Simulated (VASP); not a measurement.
A run of VASP 6.6.1:

The input POSCAR:

```
Cu
1.0
    2.5305027254      0.0000000000      0.0000000000
   -1.2652513627      2.1914796445      0.0000000000
    0.0000000000      0.0000000000      4.1298555601
Cu
2
Direct
    0.3333333333      0.6666666667      0.2572641766
    0.6666666667      0.3333333333      0.7427358234
```

File INCAR.step1:

```
SYSTEM = Cu
PREC = Accurate
ENCUT = 520
ISMEAR = 0
SIGMA = 0.15
LREAL = .False.
LASPH = .True.
NELM = 80
NBANDS = 18
GGA = PE
ALGO = Normal
EDIFF = 1E-4
LWAVE = .True.
LCHARG = .False.
```

Contents of INCAR.step2:

```
SYSTEM = Cu
PREC = Accurate
ENCUT = 520
EDIFF = 1E-7
ISMEAR = 0
SIGMA = 0.15
LREAL = .False.
LASPH = .True.
NELM = 80
ALGO = Normal
ISIF = 2
LWAVE = .False.
LCHARG = .False.
METAGGA = R2SCAN
LMIXTAU = .True.
NBANDS = 18
ISTART = 1
```

Contents of KPOINTS:

```
regular mesh
0
Gamma
  30 30 14
  0 0 0
```

Potentials or basis: VASP PAW PBE potentials, release 64 (Cu).

Run with:

```bash
$ cat potpaw_PBE.64/Cu/POTCAR > POTCAR
$ cp INCAR.step1 INCAR
$ mpirun -np 1 vasp_std > vasp.out
$ cp INCAR.step2 INCAR
$ mpirun -np 1 vasp_std > vasp.out
```

Hardware: 1 thread of Intel Xeon 8259CL (shared host).

**Question.** How long does it take, and how much memory?

**Answer.** Run time: 44 min on 1 thread of Intel Xeon 8259CL (shared host), peak memory 0.48 GiB. Counts: k points 1178.
